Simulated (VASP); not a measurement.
Set up this calculation in VASP 6.6.1, as the native input.

```
Task                   : single point
Functional             : PBE
Potentials or basis    : VASP PAW PBE potentials, release 64 (Lu)
Cutoff                 : 520 eV
k mesh                 : 15 × 15 × 15
Occupations            : fermi-dirac, width 0.08 eV
Spin                   : non-collinear spin, zero start, spin-orbit coupling
Starting moments       : [[0.0, 0.0, 0.0]] μB
Dipole correction      : no
Further INCAR settings : ALGO = Normal; EDIFF = 1e-06; NBANDS = 36
```

The structure of Lu lies in POSCAR:

```
Lu
1.0
   -1.9499657094      1.9499657094      1.9499657094
    1.9499657094     -1.9499657094      1.9499657094
    1.9499657094      1.9499657094     -1.9499657094
Lu
1
Direct
    0.0000000000      0.0000000000      0.0000000000
```

This isn't the form of Lu at room conditions, which is hcp.

The input as run:

INCAR

```
SYSTEM = Lu
PREC = Accurate ; ENCUT = 520
EDIFF = 1E-6 ; ISMEAR = -1
SIGMA = 0.08 ; LREAL = .False.
LASPH = .True. ; NELM = 150
ALGO = Normal ; ISIF = 2
LWAVE = .False. ; LCHARG = .True.
MAGMOM = 0 0 0 ; LORBIT = 11
LSORBIT = .True. ; GGA_COMPAT = .False.
LORBMOM = .True. ; GGA = PE
LVHAR = .True. ; NBANDS = 36
```

KPOINTS

```
Automatic mesh
0
Gamma
  15 15 15
  0 0 0
```

Potentials or basis: VASP PAW PBE potentials, release 64 (Lu).

Run with:

```bash
$ cat potpaw_PBE.64/Lu/POTCAR > POTCAR
$ mpirun -np 1 vasp_ncl > vasp.out
```

It gave:

```
Pressure                                              : -0.4 GPa
Net moment                                            : 0.00 μB per cell
Valence electrons inside the program's atomic spheres : Lu 23.11
```

Wall time 6 min on 1 thread of Intel(R) Xeon(R) 6975P-C (Granite Rapids), on a shared host, peak memory 0.36 GiB.
